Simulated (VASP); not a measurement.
# ZrO2 in VASP: further runs, part 2 of 2

VASP 6.6.1. Earlier steps stand in the parts before.

## Step 4: Relaxation of cell and atoms, PBE

INCAR reads:

```
SYSTEM = ZrO2
PREC     = Accurate       ! precision mode
ENCUT    = 600            ! plane-wave cutoff, eV
EDIFF    = 1E-7           ! SCF threshold, eV
ISMEAR   = 0              ! smearing method
SIGMA    = 0.02           ! smearing width, eV
LREAL    = .False.        ! projectors in reciprocal space
LASPH    = .True.         ! aspherical terms in the spheres
NELM     = 120            ! most SCF steps
ALGO     = Normal         ! electronic algorithm
ISIF     = 3              ! what is computed and relaxed
LWAVE    = .False.        ! write WAVECAR
LCHARG   = .False.        ! write CHGCAR
GGA      = PE             ! functional
IBRION   = 2              ! ionic algorithm
NSW      = 100            ! ionic steps
EDIFFG   = -0.002         ! ionic threshold
GGA_COMPAT= .False.      
NELMIN   = 4
```

KPOINTS reads:

```
regular mesh
0
Gamma
  6 6 4
  0 0 0
```

POSCAR reads:

```
ZrO2
1.0
    3.6210031817     -0.0306325583      0.0361985439
    0.0298980552      3.6202038966      0.0661664331
   -0.0382348662     -0.0881876445      5.2806836790
Zr O
2 4
Direct
    0.0037264980     -0.0086444432      0.0014578639
    0.5062020298      0.4900232892      0.5014802115
    0.0044284348      0.4907587527      0.1942921520
    0.0050549294      0.4905895881      0.6942901408
    0.5049610952     -0.0093715742      0.3086548133
    0.5048204403     -0.0091125122      0.8086576634
```

Potentials or basis: VASP PAW PBE potentials, release 64 (Zr_sv, O).

Run with:

```bash
$ cat potpaw_PBE.64/Zr_sv/POTCAR potpaw_PBE.64/O/POTCAR > POTCAR
$ mpirun -np 1 vasp_std > vasp.out
```

OUTCAR:

```text
SYSTEM = ZrO2
   PREC = Accurate
   ENCUT = 600
   EDIFF = 1E-7
   ISMEAR = 0
   LREAL = .False.
   LASPH = .True.
   NELM = 120
   ISIF = 3
   GGA = PE
   IBRION = 2
   NSW = 100
   EDIFFG = -0.002
   NELMIN = 4

 ion  position               nearest neighbor table
   1  0.004  0.991  0.001-   6 2.08   3 2.08   3 2.08   6 2.08   5 2.42   4 2.43   4 2.43   5 2.44
                             2 3.67   2 3.67   2 3.67   2 3.67   2 3.68   2 3.68   2 3.69   2 3.69
   2  0.506  0.490  0.501-   4 2.08   5 2.08   5 2.08   4 2.08   3 2.42   6 2.43   6 2.44   3 2.44
                             1 3.67   1 3.67   1 3.67   1 3.67   1 3.68   1 3.68   1 3.69   1 3.69
   3  0.004  0.491  0.194-   1 2.08   1 2.08   2 2.42   2 2.44
   4  0.005  0.491  0.694-   2 2.08   2 2.08   1 2.43   1 2.43
   5  0.505  0.991  0.309-   2 2.08   2 2.08   1 2.42   1 2.44
   6  0.505  0.991  0.809-   1 2.08   1 2.08   2 2.43   2 2.44

  LATTYP: Found a triclinic cell.
 ALAT       =     6.3951512892
 B/A-ratio  =     0.5662592659
 C/A-ratio  =     0.5661995753
 COS(alpha) =     0.0000183050
 COS(beta)  =     0.0012628741
 COS(gamma) =     0.5638668370

  Lattice vectors:

 A1 = (   3.6592380479,   0.0575550862,  -5.2444851351)
 A2 = (   3.6210031817,  -0.0306325583,   0.0361985439)
 A3 = (  -0.0298980552,  -3.6202038966,  -0.0661664331)

Analysis of symmetry for initial positions (statically):
[... 298 lines left out ...]

  energy  without entropy=      -57.3505530379  energy(sigma->0) =      -57.35055304

[... ionic steps 4 to 21 ...]

--------------------------------------- Ionic step       22  -------------------------------------------

 number of electron      48.0000002 magnetization

------------------------ aborting loop because EDIFF is reached ----------------------------------------
[... 75 lines left out ...]
--------------------------------------- Ionic step       24  -------------------------------------------

 number of electron      48.0000002 magnetization

 Free energy of the ion-electron system (eV)
  ---------------------------------------------------
  ext. energy  EPLUGINS =         0.00000000
  ---------------------------------------------------
  free energy    TOTEN  =       -57.35074334 eV

  energy without entropy =      -57.35074334  energy(sigma->0) =      -57.35074334

 E-fermi :   6.2430     XC(G=0): -11.5076

 val. band max:        6.0302071520   @ k =   0.3333   0.1667   0.0000
 cond. band min:      10.0710237238   @ k =   0.0000   0.0000   0.0000
 fundamental gap:      4.0408165718
 Fermi energy:         6.2430159872

 k-point     1 :       0.0000    0.0000    0.0000
  band No.  band energies     occupation
      1     -41.4392      2.00000
      2     -41.3939      2.00000
      3     -19.9330      2.00000
      4     -19.4432      2.00000
      5     -19.4432      2.00000
      6     -19.3614      2.00000
[... 733 lines left out ...]
     27      11.1315      0.00000
     28      11.1350      0.00000

 [... further k-points ...]

------------------------ aborting loop because EDIFF is reached ----------------------------------------

  FORCE on cell =-STRESS in cart. coord.  units (eV):
  Direction    XX          YY          ZZ          XY          YZ          ZX
  --------------------------------------------------------------------------------------
  -------------------------------------------------------------------------------------
  Total       -0.0040497     -0.0021959      0.0010075      0.0005153      0.0008379      0.0030525
  in kB       -0.0937610     -0.0508414      0.0233267      0.0119310      0.0194003      0.0706737
  external PRESSURE =      -0.0404252 kB  Pullay stress =       0.0000000 kB
[... 21 lines left out ...]
  FREE ENERGIE OF THE ION-ELECTRON SYSTEM (eV)
  ---------------------------------------------------
  free  energy   TOTEN  =       -57.3507433398 eV

  energy  without entropy=      -57.3507433398  energy(sigma->0) =      -57.35074334

 reached required accuracy - stopping structural energy minimisation
```

CONTCAR:

```text
ZrO2
   1.00000000000000
     3.6212781268932051   -0.0305285834728798    0.0313714464394112
     0.0299461721855539    3.6208016455568157    0.0636585801759384
    -0.0452520406561703   -0.0917022329061367    5.2753085285408661
  Zr              O
     2     4
Direct
     0.0047242059799793    0.9907799922885735    0.0014767188822646
     0.5050546217339980    0.4906191162101812    0.5014773694663704
     0.0048203886591965    0.4907210160344510    0.1953214111133496
     0.0049177929341998    0.4907146744893395    0.6953228532987124
     0.5048241594670888    0.9906850068921921    0.3076178958798032
     0.5048522587255418    0.9907232944852712    0.8076165962595057

  0.00000000E+00  0.00000000E+00  0.00000000E+00
  0.00000000E+00  0.00000000E+00  0.00000000E+00
  0.00000000E+00  0.00000000E+00  0.00000000E+00
  0.00000000E+00  0.00000000E+00  0.00000000E+00
  0.00000000E+00  0.00000000E+00  0.00000000E+00
  0.00000000E+00  0.00000000E+00  0.00000000E+00
```

Run time: 25 min. Hardware: 1 thread of Oxide Virtual Turin-like, shared host; peak memory 0.26 GiB.

What came out:

| Property | Result |
| --- | --- |
| Free energy | -57.3507 eV |
| Relaxed volume | 11.53 Å³/atom |
| Relaxed cell | a = 3.622 Å, b = 3.621 Å, c = 5.276 Å, α = 89.99°, β = 89.99°, γ = 90.00° |
| Space group after relaxing (to 0.1 Å) | P4_2/nmc (No. 137) |
| Energy gained by relaxing | 0.0 meV/atom |
| Ionic steps | 24 |
| Pressure after relaxing | 0.0 GPa |
| Band gap on the k mesh | 4.04 eV (least direct gap 4.12 eV) |

Step by step:
| step | energy change (eV) | largest force (eV/Å) | pressure (GPa) | volume (Å³) |
| --- | --- | --- | --- | --- |
| 1 | 0.0000 | 0.0211 | 0.13 | 69.25 |
| 2 | 0.0000 | 0.0089 | -0.24 | 69.35 |
| 3 | 0.0000 | 0.0138 | -0.09 | 69.31 |
| 4 | -0.0001 | 0.0107 | -0.07 | 69.29 |
| 5 | -0.0002 | 0.0062 | 0.00 | 69.22 |
| 6 | -0.0002 | 0.0069 | 0.01 | 69.20 |
| 7 | -0.0002 | 0.0052 | -0.03 | 69.21 |
| 8 | -0.0002 | 0.0033 | -0.02 | 69.20 |
| 9 | -0.0002 | 0.0022 | 0.03 | 69.19 |
| 10 | -0.0002 | 0.0024 | 0.03 | 69.19 |
| 11 | -0.0002 | 0.0022 | 0.01 | 69.19 |
| 12 | -0.0002 | 0.0045 | 0.00 | 69.20 |
| 13 | -0.0002 | 0.0027 | 0.00 | 69.20 |
| 14 | -0.0002 | 0.0034 | -0.01 | 69.20 |
| 15 | -0.0002 | 0.0031 | -0.01 | 69.20 |
| 16 | -0.0002 | 0.0027 | 0.02 | 69.19 |
| 17 | -0.0002 | 0.0030 | 0.03 | 69.19 |
| 18 | -0.0002 | 0.0025 | 0.01 | 69.20 |
| 19 | -0.0002 | 0.0027 | 0.00 | 69.20 |
| 20 | -0.0002 | 0.0045 | -0.03 | 69.21 |
| 21 | -0.0002 | 0.0031 | -0.01 | 69.20 |
| 22 | -0.0002 | 0.0030 | -0.01 | 69.20 |
| 23 | -0.0002 | 0.0028 | 0.00 | 69.20 |
| 24 | -0.0002 | 0.0019 | 0.00 | 69.20 |

Final structure:
```cif
data_structure
_symmetry_space_group_name_H-M 'P 1'
_symmetry_Int_Tables_number 1
_cell_length_a 3.6215
_cell_length_b 3.6215
_cell_length_c 5.2763
_cell_angle_alpha 89.993
_cell_angle_beta 89.987
_cell_angle_gamma 90.000
_cell_volume 69.20
loop_
_atom_site_label
_atom_site_type_symbol
_atom_site_fract_x
_atom_site_fract_y
_atom_site_fract_z
_atom_site_occupancy
Zr1 Zr 0.00472 0.99078 0.00148 1
Zr2 Zr 0.50505 0.49062 0.50148 1
O1 O 0.00482 0.49072 0.19532 1
O2 O 0.00492 0.49071 0.69532 1
O3 O 0.50482 0.99069 0.30762 1
O4 O 0.50485 0.99072 0.80762 1
```

Levels at points of the mesh, in eV from the valence-band top:
```csv
k point,band 21,band 22,band 23,band 24,band 25,band 26,band 27,band 28
"(0.00, 0.00, 0.00)",-0.80,-0.14,-0.08,-0.08,4.04,4.56,5.17,5.40
"(0.50, 0.00, 0.00)",-1.37,-1.36,-0.10,-0.10,4.43,4.43,5.35,5.35
"(0.00, 0.50, 0.00)",-1.37,-1.36,-0.10,-0.10,4.43,4.43,5.35,5.35
"(0.50, 0.50, 0.00)",-0.76,-0.76,-0.50,-0.50,5.07,5.07,5.49,5.49
"(0.00, 0.00, 0.50)",-0.58,-0.58,0.00,0.00,4.56,4.56,5.21,5.21
"(0.50, 0.00, 0.50)",-1.27,-1.27,-0.78,-0.78,4.52,4.52,4.86,4.86
"(0.00, 0.50, 0.50)",-1.27,-1.27,-0.78,-0.78,4.52,4.52,4.86,4.86
"(0.50, 0.50, 0.50)",-1.48,-1.48,-0.09,-0.09,5.10,5.10,5.69,5.69
```

A k mesh can miss the band edges. PBE gaps usually lie below the measured ones, often by a third to a half.

## Step 5: Summary

```csv
task,cell,smearing,gap on the mesh (eV),pressure (GPa),largest force (eV/Å)
single point,"a = 3.621, b = 3.621, c = 5.282 Å, angles 89.9, 89.8, 90.0°, 6 atoms, atomic positions A",gaussian 0.1 eV,4.05,0.1,0.02
single point,"a = 3.621, b = 3.621, c = 5.283 Å, angles 90.0, 89.9, 90.0°, 6 atoms, atomic positions B",gaussian 0.02 eV,4.05,0.1,0.02
relaxation of cell and atoms,"relaxed from a = 3.621, b = 3.621, c = 5.282 Å, angles 89.9, 89.8, 90.0°, 6 atoms, atomic positions A",gaussian 0.02 eV,4.04,0.0,-
```

Alike in all rows: level PBE; potentials or basis VASP PAW PBE potentials, release 64 (Zr_sv, O); no spin polarisation; k mesh 6 × 6 × 4; cutoff (eV) 600.

Absolute energies hang on the potentials; compare differences alone.
